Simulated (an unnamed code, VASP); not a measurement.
# BP2 in VASP and in the unnamed code

```
B P
1.0
     4.18726    0.00000    0.00000
    -2.09363    3.62627    0.00000
     0.00000    0.00000    2.34633
B P
1 2
Direct
  0.00000 0.00000 0.00000
  0.66667 0.33333 0.50000
  0.33333 0.66667 0.50000
```

Alike in both runs: functional PBE; k mesh 12 × 12 × 18; occupations gaussian, width 0.1 eV; no spin polarisation.

The unnamed code relaxed the structure, and its values are those at the end. VASP's run is a single point on that final structure, the one shown.

|  | VASP | unnamed code |
| --- | --- | --- |
| version | VASP 6.6.1 | unnamed code |
| potentials or method | VASP PAW PBE potentials, release 64 (B, P), cutoff 520 eV | scalar-relativistic, plane waves, PAW |
| valence electrons in the cell | 13 | 13 |

|  | VASP | unnamed code | unnamed code less VASP |
| --- | --- | --- | --- |
| gap on the k mesh at the Fermi level (eV) | none | none | - |
| pressure (GPa) | -0.2 | 0.0 | +0.25 |

A gap of «none» marks a metal or a gap that the smearing closes. The functional is the same, so the differences come from potentials, cutoffs and numerics.
